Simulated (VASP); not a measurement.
Set up this calculation in VASP 6.6.1, as the native input.

```yaml
Task: single point
Functional: PBE
Potentials_or_basis: VASP PAW PBE potentials, release 64 (Mn_pv, Ru_pv, Se)
Cutoff: 520 eV
k_mesh: 3 × 3 × 2
Occupations: gaussian, width 0.15 eV
Spin: collinear spin, ferromagnetic start
Starting_moments: "[4.0, 4.0, 1.0, 0.0, 0.0, 0.0, 0.0] μB"
Dipole_correction: no
Further_INCAR_settings: ALGO = Normal; EDIFF = 1e-06; NBANDS = 45
```

The structure of Mn2RuSe4 lies in POSCAR:

```
Mn2RuSe4
1.0
    3.9391884037     -0.0000000025      0.0000000000
   -1.9695941997      3.4114372291      0.0000000000
    0.0000000000      0.0000000000     12.8286723863
Mn Ru Se
2 1 4
Direct
    0.6666666667      0.3333333333      0.6380522023
    0.6666666667      0.3333333333      0.3619477977
    0.6666666667      0.3333333333      0.0000000000
    0.3333333333      0.6666666667      0.2673352734
    0.3333333333      0.6666666667      0.7326647266
    0.3333333333      0.6666666667      0.5000000000
    0.3333333333      0.6666666667      0.0000000000
```

The cell was generated, and may not be a known phase.

The input as run:

INCAR

```
SYSTEM = Mn2RuSe4
  ALGO = Normal
  EDIFF = 1E-6
  ENCUT = 520
  GGA = PE
  ISIF = 2
  ISMEAR = 0
  ISPIN = 2
  LASPH = .True.
  LCHARG = .False.
  LMAXMIX = 4
  LORBIT = 11
  LREAL = .False.
  LWAVE = .False.
  MAGMOM = 4 4 1 0 0 0 0
  NBANDS = 45
  NELM = 150
  PREC = Accurate
  SIGMA = 0.15
```

KPOINTS

```
k-points
0
Gamma
  3 3 2
  0 0 0
```

Potentials or basis: VASP PAW PBE potentials, release 64 (Mn_pv, Ru_pv, Se).

Launch:

```sh
$ cat potpaw_PBE.64/Mn_pv/POTCAR potpaw_PBE.64/Ru_pv/POTCAR potpaw_PBE.64/Se/POTCAR > POTCAR
$ mpirun -np 1 vasp_std > vasp.out
```

Results of the run:

```yaml
Pressure: 0.1 GPa
Largest_force: 0.006 eV/Å
Net_moment: 9.14 μB per cell
Site_moments: Mn +4.01; Ru +0.63; Se -0.10, -0.09, +0.02 (each value once) μB
Valence_electrons_inside_the_program's_atomic_spheres: Mn 11.34; Ru 12.77; Se 3.79, 3.77, 3.94 (each value once)
```

Caveat: the k points lie up to 0.61 Å⁻¹ apart; this functional lacks dispersion, which binds layers or chains, so the pressure and a relaxed spacing across them are unreliable; the run started ferromagnetic, and an antiferromagnetic order may lie lower in energy.

It took 84 s on 1 thread of AMD EPYC 9R45 96-Core Processor (Zen 5) (shared host), peak memory 0.35 GiB.
